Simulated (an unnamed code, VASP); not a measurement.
**Two plane-wave programs on H4CO**

```
H C O
1.0
     4.44493    0.00000    0.00000
     0.00000    5.02641    0.00000
     0.00000    0.00000    9.07613
H C O
16 4 4
Direct
  0.57626 0.24095 0.48089
  0.92374 0.75905 0.98089
  0.42374 0.74095 0.01911
  0.07626 0.25905 0.51911
  0.94516 0.93045 0.28373
  0.55484 0.06955 0.78373
  0.05484 0.43045 0.21627
  0.44516 0.56955 0.71627
  0.74845 0.79400 0.43781
  0.75155 0.20600 0.93781
  0.25155 0.29400 0.06219
  0.24845 0.70600 0.56219
  0.54504 0.93687 0.28702
  0.95496 0.06313 0.78702
  0.45496 0.43687 0.21298
  0.04504 0.56313 0.71298
  0.74845 0.95472 0.35542
  0.75155 0.04528 0.85542
  0.25155 0.45472 0.14458
  0.24845 0.54528 0.64458
  0.76608 0.21179 0.42295
  0.73392 0.78821 0.92295
  0.23392 0.71179 0.07705
  0.26608 0.28821 0.57705
```

Alike in both runs: task electric field gradients; functional PBE; dispersion D3(BJ); k mesh 6 × 6 × 4; no spin polarisation.

|  | VASP | unnamed code |
| --- | --- | --- |
| version | VASP 6.6.1 | unnamed code |
| potentials or method | VASP PAW PBE potentials, release 64 (H, C, O) | scalar-relativistic, plane waves, PAW |
| plane-wave cutoff (eV) | 520 | 420 |
| occupations | gaussian, width 0.01 eV | fixed |
| valence electrons in the cell | 56 | 56 |

```tsv
	VASP	unnamed code	unnamed code less VASP
gap on the k mesh at the Fermi level (eV)	5.52	5.52	+0.006
least direct gap on the mesh (eV)	5.59	5.60	+0.005
pressure (GPa)	0.1	0.0	-0.06
traceless stress, the component that is largest in VASP (GPa)	0.22	0.00	-0.222
rms of the force components (eV/Å)	0.047	0.000	-0.0467
size of Vzz on the site where it differs most (V/Å²)	42.1	39.6	-2.43
```

Atom by atom the forces differ by 0.047 eV/Å (rms over components). One of these differences is far larger than is usual between the two programs; its cause wasn't traced.

Run times:

- unnamed code: 19 s of wall time on 8 threads of an Arm Neoverse N1, started by `dft run input.yaml --threads 8 --pin off --max-ram 22528MiB --backend cpu --events-out ev --progress --plain --runs-dir out`.

Each run was timed once on a shared host, so it is rough. A time includes anything else that the run computed. The unnamed code was a development build.
